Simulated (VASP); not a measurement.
A run of VASP 6.6.1 is set up as follows.

INCAR

```
PREC     = Accurate       # precision mode
ENCUT    = 450            # plane-wave cutoff, eV
EDIFF    = 1E-7           # SCF threshold, eV
ISMEAR   = -1             # smearing method
SIGMA    = 0.05           # smearing width, eV
LREAL    = False          # projectors in reciprocal space
LASPH    = True           # aspherical terms in the spheres
NELM     = 120            # most SCF steps
ALGO     = Normal         # electronic algorithm
ISIF     = 2              # what is computed and relaxed
LWAVE    = False          # write WAVECAR
LCHARG   = False          # write CHGCAR
GGA      = PS             # functional
IBRION   = 2              # ionic algorithm
NSW      = 100            # ionic steps
EDIFFG   = -0.03          # ionic threshold
GGA_COMPAT= False        
NELMIN   = 4            
NELMDL   = -8
```

KPOINTS

```
regular mesh
0
Gamma
  9 9 1
```

Contents of POSCAR:

```
MoS2
1.0
    3.0149260000      0.0000000000      0.0000000000
   -1.5074630000      2.6110030000      0.0000000000
    0.0000000000      0.0000000000     18.0000000000
Mo S
1 2
Direct
    0.3333330000      0.6666670000      0.5000000000
    0.6666670000      0.3333330000      0.5865770000
    0.6666670000      0.3333330000      0.4134230000
```

Potentials or basis: VASP PAW PBE potentials, release 64 (Mo_sv, S).

The run is started by

```console
$ cat potpaw_PBE.64/Mo_sv/POTCAR potpaw_PBE.64/S/POTCAR > POTCAR
$ mpirun -np 1 vasp_std > vasp.out
```

(1) What does it give for the energy gained by relaxing?

(2) What does it give for the band gap on the k mesh?

## Answers

(1) 14.9 meV/atom.

(2) 1.78 eV (least direct gap 2.35 eV).

Caveat: there is no dipole correction, which matters where the two faces differ.

Timing: the PBEsol relaxation behind this (3 atoms in its input) took 80 s of wall time on one MPI rank of Intel Xeon (Emerald Rapids). The host was shared with other jobs.
